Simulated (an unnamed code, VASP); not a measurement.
# Y2Be2Pb in VASP and in the unnamed code

```
Y Be Pb
1.0
     5.38722    0.00000    0.00000
     0.00000    5.38722    0.00000
     0.00000    0.00000    3.93969
Y Be Pb
2 2 1
Direct
  0.00000 0.50000 0.50000
  0.50000 0.00000 0.50000
  0.50000 0.50000 0.25268
  0.50000 0.50000 0.74732
  0.00000 0.00000 0.00000
```

Change from the starting cell: species swapped into the CeMg2Si2 type (P4/mmm, No. 123).

Alike in both runs: task relaxation of cell and atoms; functional PBE; k mesh 8 × 8 × 10; occupations gaussian, width 0.1 eV; no spin polarisation.

|  | VASP | unnamed code |
| --- | --- | --- |
| version | VASP 6.6.1 | unnamed code |
| potentials or method | VASP PAW PBE potentials, release 64 (Y_sv, Be, Pb_d) | scalar-relativistic, plane waves, PAW |
| plane-wave cutoff (eV) | 600 | 420 |
| valence electrons in the cell | 40 | 40 |

The unnamed code gave:

| Item | Value |
| --- | --- |
| gap on the k mesh at the Fermi level, each at its own relaxed structure (eV) | none |
| relaxed volume (Å³/atom) | 22.76 |
| relaxed length of the cell vector where the two differ most in proportion (Å) | 3.976 |

**Question.** Estimate VASP's values.

**Answer.** gap on the k mesh at the Fermi level, each at its own relaxed structure (eV): none; relaxed volume (Å³/atom): 22.76; relaxed length of the cell vector where the two differ most in proportion (Å): 3.979.

A gap of «none» marks a metal or a gap that the smearing closes.

Neither program's run includes spin-orbit coupling.

Time and hardware:

- unnamed code: 32 s of wall time on 1 thread of an Intel Xeon 6975P-C (Granite Rapids), started by `dft run input.yaml --threads 1 --pin off --max-ram 2560MiB --backend cpu --events-out ev --progress --plain --runs-dir out`.

Each time is that of a single run on a shared host, so it is rough. The unnamed code's time covers its whole relaxation, of 4 steps. The unnamed code was a development build.
